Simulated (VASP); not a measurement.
Write the native input for VASP 6.6.1 that does the following.

| Item | Value |
| --- | --- |
| Task | relaxation of the atoms |
| Functional | r2SCAN |
| Dispersion | rVV10 |
| Potentials or basis | VASP PAW PBE potentials, release 64 (O, C) |
| Cutoff | 580 eV |
| k mesh | 1 × 1 × 1 |
| Occupations | gaussian, width 0.005 eV |
| Spin | no spin polarisation |
| Dipole correction | no |
| Further INCAR settings | ALGO = Normal; EDIFF = 1e-07; IBRION = 2; EDIFFG = -0.03; NSW = 100 |

The system is O2C, in a box.

```xyz
3
Lattice="12.1554 0.0000 0.0000 0.0000 12.6554 0.0000 0.0000 0.0000 13.1554" Properties=species:S:1:pos:R:3 pbc="T T T"
O     5.9674    7.2021    5.7404
O     6.2871    5.5956    7.4130
C     6.1273    6.3989    6.5767
```

The input as run:

POSCAR

```
CO2
1.0
   12.1554342666      0.0000000000      0.0000000000
    0.0000000000     12.6554342666      0.0000000000
    0.0000000000      0.0000000000     13.1554342666
O C
2 1
Direct
    0.4909256900      0.5690952400      0.4363532900
    0.5172226200      0.4421501400      0.5634915700
    0.5040808700      0.5056241200      0.4999230800
```

INCAR.step1

```
SYSTEM = CO2
  ALGO = Normal
  EDIFF = 1E-5
  EDIFFG = -0.01
  ENCUT = 580
  GGA = PE
  GGA_COMPAT = .False.
  IBRION = 2
  ISMEAR = 0
  LASPH = .True.
  LCHARG = .False.
  LREAL = .False.
  LWAVE = .True.
  NELM = 120
  NELMDL = -8
  NELMIN = 4
  NSW = 100
  PREC = Accurate
  SIGMA = 0.005
```

INCAR.step2

```
SYSTEM = CO2
  ALGO = Normal
  BPARAM = 11.95
  CPARAM = 0.0093
  EDIFF = 1E-7
  EDIFFG = -0.03
  ENCUT = 580
  GGA_COMPAT = .False.
  IBRION = 2
  ISIF = 2
  ISMEAR = 0
  ISTART = 1
  IVDW_NL = 2
  LASPH = .True.
  LCHARG = .False.
  LMIXTAU = .True.
  LREAL = .False.
  LUSE_VDW = .True.
  LWAVE = .False.
  METAGGA = R2SCAN
  NELM = 120
  NELMIN = 4
  NSW = 100
  PREC = Accurate
  SIGMA = 0.005
```

KPOINTS

```
k-points
0
Gamma
  1 1 1
  0 0 0
```

Potentials or basis: VASP PAW PBE potentials, release 64 (O, C).

Command:

```bash
$ cat potpaw_PBE.64/O/POTCAR potpaw_PBE.64/C/POTCAR > POTCAR
$ cp INCAR.step1 INCAR
$ mpirun -np 1 vasp_gam > vasp.out
$ cp INCAR.step2 INCAR
$ mpirun -np 1 vasp_gam > vasp.out
```

It gave:

The energy gained by relaxing is 0.2 meV/atom. The ionic steps are 3. The gap between the frontier levels is 9.01 eV.

Wall time 73 min on 1 thread of AMD EPYC 9R45 96-Core Processor (Zen 5), with other jobs on the host, peak memory 5.5 GiB.
